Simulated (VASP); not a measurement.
# GaSb (R3m) in VASP: notebook, part 2 of 2

VASP 6.6.1.

### 3 Single point, r2SCAN (epitaxial 111 strain +4.0%)

POSCAR

```
GaSb
1.0
   -0.1160181300      3.0728024101      3.0728024101
    3.0728024101     -0.1160181300      3.0728024101
    3.0728024101      3.0728024101     -0.1160181300
Ga Sb
1 1
Direct
   -0.0025029122     -0.0025029122     -0.0025029122
    0.2525029122      0.2525029122      0.2525029122
```

INCAR.step1

```
SYSTEM = GaSb
PREC = Accurate ; ENCUT = 520
ISMEAR = -1 ; SIGMA = 0.02
LREAL = .False. ; LASPH = .True.
NELM = 100 ; NBANDS = 16
GGA = PE ; ALGO = Normal
EDIFF = 1E-4 ; LWAVE = .True.
LCHARG = .False.
```

INCAR.step2

```
SYSTEM = GaSb
PREC = Accurate ; ENCUT = 520
EDIFF = 1E-6 ; ISMEAR = -1
SIGMA = 0.02 ; LREAL = .False.
LASPH = .True. ; NELM = 100
ALGO = Normal ; ISIF = 2
LWAVE = .False. ; LCHARG = .False.
METAGGA = R2SCAN ; LMIXTAU = .True.
NBANDS = 16 ; ISTART = 1
```

KPOINTS

```
Automatic mesh
0
Gamma
  8 8 8
  0 0 0
```

Potentials or basis: VASP PAW PBE potentials, release 64 (Ga_d, Sb).

Command:

```bash
cat potpaw_PBE.64/Ga_d/POTCAR potpaw_PBE.64/Sb/POTCAR > POTCAR
cp INCAR.step1 INCAR
mpirun -np 1 vasp_std > vasp.out
cp INCAR.step2 INCAR
mpirun -np 1 vasp_std > vasp.out
```

OUTCAR:

```text
SYSTEM = GaSb
   PREC = Accurate
   ENCUT = 520
   EDIFF = 1E-6
   ISMEAR = -1
   LREAL = .False.
   LASPH = .True.
   NELM = 100
   ISIF = 2
   METAGGA = R2SCAN
   ISTART = 1

 ion  position               nearest neighbor table
   1  0.997  0.997  0.997-   2 2.66   2 2.73   2 2.73   2 2.73
   2  0.253  0.253  0.253-   1 2.66   1 2.73   1 2.73   1 2.73

  LATTYP: Found a trigonal (rhomboedric) cell.
 ALAT       =     4.3471472841
 COS(alpha) =     0.4619143027

  Lattice vectors:

 A1 = (  -0.1160181300,   3.0728024101,   3.0728024101)
 A2 = (   3.0728024101,  -0.1160181300,   3.0728024101)
 A3 = (   3.0728024101,   3.0728024101,  -0.1160181300)

Analysis of symmetry for initial positions (statically):
=====================================================================
 Subroutine PRICEL returns:
 Original cell was already a primitive cell.

 Routine SETGRP: Setting up the symmetry group for a
 trigonal (rhombohedral) supercell.

 Subroutine GETGRP returns: Found  6 space group operations
 (whereof  6 operations were pure point group operations)
 out of a pool of 12 trial point group operations.

The static configuration has the point symmetry C_3v.

Analysis of symmetry for dynamics (positions and initial velocities):
=====================================================================
 Subroutine PRICEL returns:
 Original cell was already a primitive cell.

 Routine SETGRP: Setting up the symmetry group for a
 trigonal (rhombohedral) supercell.

 Subroutine GETGRP returns: Found  6 space group operations
 (whereof  6 operations were pure point group operations)
 out of a pool of 12 trial point group operations.

The dynamic configuration has the point symmetry C_3v.

 Subroutine INISYM returns: Found  6 space group operations
 (whereof  6 operations are pure point group operations),
 and found     1 'primitive' translations

----------------------------------------------------------------------------------------

                                     Primitive cell

  volume of cell :      61.3123

  direct lattice vectors                    reciprocal lattice vectors
    -0.116018130  3.072802410  3.072802410    -0.153780765  0.159814806  0.159814806
     3.072802410 -0.116018130  3.072802410     0.159814806 -0.153780765  0.159814806
     3.072802410  3.072802410 -0.116018130     0.159814806  0.159814806 -0.153780765

  length of vectors
     4.347147284  4.347147284  4.347147284     0.273368009  0.273368009  0.273368009

  position of ions in fractional coordinates (direct lattice)
     0.997497088  0.997497088  0.997497088
     0.252502912  0.252502912  0.252502912

  ion indices of the primitive-cell ions
   primitive index   ion index
                 1           1
                 2           2

----------------------------------------------------------------------------------------

 KPOINTS: Automatic mesh

Automatic generation of k-mesh.
 Grid dimensions read from file:
 generate k-points for:    8    8    8

 Generating k-lattice:

  Cartesian coordinates                     Fractional coordinates (reciprocal lattice)
    -0.019222596  0.019976851  0.019976851     0.125000000  0.000000000  0.000000000
     0.019976851 -0.019222596  0.019976851     0.000000000  0.125000000  0.000000000
     0.019976851  0.019976851 -0.019222596     0.000000000  0.000000000  0.125000000

  Length of vectors
     0.034171001  0.034171001  0.034171001

  Shift w.r.t. Gamma in fractional coordinates (k-lattice)
     0.000000000  0.000000000  0.000000000

 Subroutine IBZKPT returns following result:
 ===========================================

 Found     65 irreducible k-points:

 Following reciprocal coordinates:
            Coordinates               Weight
  0.000000  0.000000  0.000000      1.000000
  0.125000  0.000000  0.000000      6.000000
  0.250000  0.000000  0.000000      6.000000
  0.375000  0.000000 -0.000000      6.000000
  0.500000  0.000000  0.000000      3.000000
  0.125000  0.125000 -0.000000      6.000000
[... 16 lines left out ...]
  0.250000  0.125000  0.125000      6.000000
  0.375000  0.125000  0.125000      6.000000
 [... further k-points ...]
   k-points           NKPTS =     65   k-points in BZ     NKDIM =     65   number of bands    NBANDS=     16
   number of dos      NEDOS =    301   number of ions     NIONS =      2
   total plane-waves  NPLWV =  32768
   dimension x,y,z NGX =    32 NGY =   32 NGZ =   32
   dimension x,y,z NGXF=    64 NGYF=   64 NGZF=   64
   ions per type =               1   1
   NGX,Y,Z   is equivalent  to a cutoff of  12.24, 12.24, 12.24 a.u.
   NGXF,Y,Z  is equivalent  to a cutoff of  24.48, 24.48, 24.48 a.u.
 SYSTEM =  GaSb
   PREC   = accura    normal or accurate (medium, high low for compatibility)
   ISTART =      1    job   : 0-new  1-cont  2-samecut
   ICHARG =      0    charge: 1-file 2-atom 10-const
   ISPIN  =      1    spin polarized calculation?
   LNONCOLLINEAR =      F non collinear calculations
   LSORBIT =      F    spin-orbit coupling
   LASPH  =      T    aspherical Exc in radial PAW
   ENCUT  =  520.0 eV  38.22 Ry    6.18 a.u.   8.08  8.08  8.08*2*pi/ulx,y,z
   NELM   =    100;   NELMIN=  2; NELMDL=  0     # of ELM steps
   EDIFF  = 0.1E-05   stopping-criterion for ELM
   LREAL  =      F    real-space projection
   EDIFFG = 0.1E-04   stopping-criterion for IOM
   NSW    =      0    number of steps for IOM
   IBRION =     -1    ionic relax: 0-MD 1-quasi-New 2-CG
   NFREE  =      0    steps in history (QN), initial steepest desc. (CG)
   ISIF   =      2    stress and relaxation
   ISYM   =      2    0-nonsym 1-usesym 2-fastsym
   POTIM  = 0.5000    time-step for ionic-motion
   TEBEG  =    0.0;   TEEND  =   0.0 temperature during run
   PSTRESS=    0.0 pullay stress
   NELECT =      18.0000    total number of electrons
   NUPDOWN=      -1.0000    fix difference up-down
   EMIN   =  10.00;   EMAX   =-10.00  energy-range for DOS
   EFERMI =   0.00;   METHOD = LEGACY
   ISMEAR =    -1;   SIGMA  =   0.02  broadening in eV -4-tet -1-fermi 0-gaus
   EFERMI_NEDOS =   21; number of points for ismear=-14 and -15
   IALGO  =     38    algorithm
   IMIX   =      4    mixing-type and parameters
     AMIX     =   0.40;   BMIX     =  1.00
     AMIX_MAG =   1.60;   BMIX_MAG =  1.00
  volume/ion in A,a.u.               =      30.66       206.88
  Fermi-wavevector in a.u.,A,eV,Ry     =   1.088052  2.056121 16.107363  1.183858
  Thomas-Fermi vector in A             =   2.224225
   LORBIT       =      0    0 simple, 1 ext, 2 COOP (PROOUT), +10 PAW based schemes
   METAGGA = R2SCAN    functional components
   LHFCALC =     F    Hartree Fock is set to
   AEXX    =    0.0000 exact exchange contribution
   IVDW    =     0    specifies the selected vdW correction
   LEPSILON=     F    determine dielectric tensor
   LRPA    =     F    only Hartree local field effects (RPA)
 non-spin polarized calculation
  energy-cutoff  :      520.00
  volume of cell :       61.31
 maximum number of plane-waves:      1681
   NGX = 17   NGY = 17   NGZ = 17

 number of electron      18.0000002 magnetization

 Free energy of the ion-electron system (eV)
  ---------------------------------------------------
  ext. energy  EPLUGINS =         0.00000000
  ---------------------------------------------------
  free energy    TOTEN  =       -37.53823661 eV

  energy without entropy =      -37.53815015  energy(sigma->0) =      -37.53819338

 E-fermi :   4.0155     XC(G=0):  -9.4085

 val. band max:        3.9405567712   @ k =   0.1250   0.0000   0.0000
 cond. band min:       4.0513901111   @ k =   0.5000   0.5000   0.5000
 fundamental gap:      0.1108333399
 Fermi energy:         4.0154851566

 k-point     1 :       0.0000    0.0000    0.0000
  band No.  band energies     occupation
      1     -11.3755      2.00000
      2     -11.3743      2.00000
      3     -11.3743      2.00000
      4     -11.3284      2.00000
      5     -11.3284      2.00000
      6      -7.4529      2.00000
[... 8 lines left out ...]
     15      12.9190      0.00000
     16      12.9190      0.00000

 k-point     2 :       0.1250    0.0000    0.0000
  band No.  band energies     occupation
      1     -11.3780      2.00000
      2     -11.3735      2.00000
      3     -11.3728      2.00000
      4     -11.3287      2.00000
      5     -11.3283      2.00000
      6      -7.3027      2.00000
[... 8 lines left out ...]
     15      12.1318      0.00000
     16      12.3833      0.00000
[... 387 lines left out ...]
      5     -11.3276      2.00000
      6      -7.0248      2.00000
[... 8 lines left out ...]
     15      11.9937      0.00000
     16      12.4922      0.00000

 k-point    24 :       0.3750    0.1250    0.1250
  band No.  band energies     occupation
      1     -11.3922      2.00000
      2     -11.3672      2.00000
      3     -11.3665      2.00000
      4     -11.3303      2.00000
      5     -11.3270      2.00000
      6      -6.5261      2.00000
[... 8 lines left out ...]
     15      12.7593      0.00000
     16      13.7764      0.00000

 [... further k-points ...]
[... 5 lines left out ...]
  --------------------------------------------------------------------------------------
  -------------------------------------------------------------------------------------
  Total       -1.0218004     -1.0218004     -1.0218004      0.5209253      0.5209253      0.5209253
  in kB      -26.7010882    -26.7010882    -26.7010882     13.6125148     13.6125148     13.6125148
  external PRESSURE =     -26.7010882 kB  Pullay stress =       0.0000000 kB

 VOLUME and BASIS-vectors are now :
 -----------------------------------------------------------------------------
  energy-cutoff  :      520.00
  volume of cell :       61.31
      direct lattice vectors                 reciprocal lattice vectors
    -0.116018130  3.072802410  3.072802410    -0.153780765  0.159814806  0.159814806
     3.072802410 -0.116018130  3.072802410     0.159814806 -0.153780765  0.159814806
     3.072802410  3.072802410 -0.116018130     0.159814806  0.159814806 -0.153780765

 POSITION                                       TOTAL-FORCE (eV/Angst)
 -----------------------------------------------------------------------------------
      6.01450      6.01450      6.01450         0.002670      0.002670      0.002670
      1.52249      1.52249      1.52249        -0.002670     -0.002670     -0.002670
 -----------------------------------------------------------------------------------
    total drift:                               -0.001620     -0.001620     -0.001620

  FREE ENERGIE OF THE ION-ELECTRON SYSTEM (eV)
  ---------------------------------------------------
  free  energy   TOTEN  =       -37.5382366075 eV

  energy  without entropy=      -37.5381501466  energy(sigma->0) =      -37.53819338
```

Wall time 95 s (1 thread of Intel Xeon Platinum 8259CL at 2.50GHz (Skylake/Cascade Lake), shared host); peak memory 0.23 GiB.

Results:

* Free energy: -37.5382 eV
* Pressure: -2.7 GPa
* Largest force: 0.005 eV/Å
* Band gap on the k mesh: 0.11 eV, indirect (least direct gap 0.40 eV)

Forces on the atoms (eV/Å):
```
Ga   0.003  0.003  0.003
Sb  -0.003 -0.003 -0.003
```

Levels at points of the mesh, in eV from the valence-band top:
| k point | band 5 | band 6 | band 7 | band 8 | band 9 | band 10 | band 11 | band 12 | band 13 | band 14 |
| --- | --- | --- | --- | --- | --- | --- | --- | --- | --- | --- |
| (0.00, 0.00, 0.00) | -15.27 | -11.39 | -0.14 | -0.05 | -0.05 | 0.36 | 2.92 | 2.92 | 3.46 | 6.37 |
| (0.50, 0.00, 0.00) | -15.27 | -9.91 | -6.20 | -1.03 | -0.87 | 0.74 | 4.06 | 4.25 | 7.11 | 9.27 |
| (0.50, 0.50, 0.00) | -15.26 | -9.06 | -6.66 | -2.57 | -2.20 | 1.12 | 1.79 | 8.54 | 8.89 | 10.25 |
| (0.50, 0.50, 0.50) | -15.27 | -9.64 | -6.13 | -1.27 | -1.27 | 0.11 | 3.88 | 3.88 | 6.69 | 9.90 |

Caveat: the cell differs from its parent crystal (epitaxial 111 strain +4.0%); the PAW data sets were made with another functional, which shifts forces and pressure a little; spin-orbit coupling is left out, which moves the levels of the heavy elements.
